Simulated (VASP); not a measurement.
Write the native input for VASP 6.6.1 that does the following.

- Task: electric field gradients
- Functional: PBEsol
- Potentials or basis: VASP PAW PBE potentials, release 64 (Ti_sv, B)
- Cutoff: 520 eV
- k mesh: 15 × 15 × 13
- Occupations: fermi-dirac, width 0.08 eV
- Spin: no spin polarisation
- Dipole correction: no
- Further INCAR settings: ALGO = Normal; EDIFF = 1e-08; NBANDS = 16

The structure of TiB2 lies in POSCAR:

```
TiB2
1.0
    3.0690606440      0.0000000000      0.0000000000
   -1.5345303220      2.6578844835      0.0000000000
    0.0000000000      0.0000000000      3.2708838193
Ti B
1 2
Direct
    0.0000000000      0.0000000000      0.0000000000
    0.3333333333      0.6666666667      0.5000000000
    0.6666666667      0.3333333333      0.5000000000
```

The input as run:

INCAR

```
PREC     = Accurate       # precision mode
ENCUT    = 520            # plane-wave cutoff, eV
EDIFF    = 1E-8           # SCF threshold, eV
ISMEAR   = -1             # smearing method
SIGMA    = 0.08           # smearing width, eV
LREAL    = F              # projectors in reciprocal space
LASPH    = T              # aspherical terms in the spheres
NELM     = 60             # most SCF steps
ALGO     = Normal         # electronic algorithm
ISIF     = 2              # what is computed and relaxed
LWAVE    = F              # write WAVECAR
LCHARG   = F              # write CHGCAR
GGA      = PS             # functional
LEFG     = T            
NBANDS   = 16             # bands
```

KPOINTS

```
regular mesh
0
Gamma
  15 15 13
```

Potentials or basis: VASP PAW PBE potentials, release 64 (Ti_sv, B).

The run is started by

```bash
$ cat potpaw_PBE.64/Ti_sv/POTCAR potpaw_PBE.64/B/POTCAR > POTCAR
$ mpirun -np 1 vasp_std > vasp.out
```

It gave:

```
Pressure                                : -13.8 GPa
Band gap on the k mesh                  : zero (bands 9 and 10 overlap by 0.44 eV)
Largest electric field gradient by atom : Ti +18.2; B +4.6 V/Å²
```

Caveat: the cell stands under tension; without QUAD_EFG the Cq values of the log hold for a quadrupole moment of 1 mb, not for the nuclei; the PAW data sets were made with another functional, which shifts forces and pressure a little.

It took 43 s on 1 thread of Intel(R) Xeon(R) Platinum 8488C (Sapphire Rapids) (shared host), peak memory 0.2 GiB.
